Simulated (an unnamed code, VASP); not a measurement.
**BAs: VASP beside the unnamed code**

```
B As
1.0
     3.37526    0.00000    0.00000
    -1.68763    2.92306    0.00000
     0.00000    0.00000   17.50000
B As
2 2
Cartesian
  0.0000 1.9487 4.5000
  3.3753 0.0000 8.2800
  1.6876 0.9744 4.5000
  5.0629 -0.9744 8.2800
```

Alike in both runs: task single point; functional PBE; dispersion D3(BJ); k mesh 9 × 9 × 1; occupations gaussian, width 0.05 eV; no spin polarisation.

```csv
,VASP,unnamed code
version,VASP 6.6.1,unnamed code
potentials or method,"VASP PAW PBE potentials, release 64 (B, As), cutoff 420 eV","scalar-relativistic, plane waves, PAW"
valence electrons in the cell,16,36
```

|  | VASP | unnamed code | unnamed code less VASP |
| --- | --- | --- | --- |
| gap on the k mesh at the Fermi level (eV) | 0.61 | 0.62 | +0.010 |
| least direct gap on the mesh (eV) | 0.61 | 0.62 | +0.010 |
| rms of the force components (eV/Å) | 0.025 | 0.025 | 0.0000 |

VASP's potentials hold 16 valence electrons a cell and the unnamed code's 36, so a difference there can come from the potentials and not from the codes.

Cost of the runs:

- unnamed code: 4.5 s of wall time on 1 thread of an Arm Neoverse V2, started by `dft run input.yaml --threads 1 --pin off --max-ram 3072MiB --backend cpu --events-out ev --progress --plain --runs-dir out`.

Each run was timed once on a shared host, so it is rough. A run may also have computed things that aren't shown. The unnamed code was a development build.
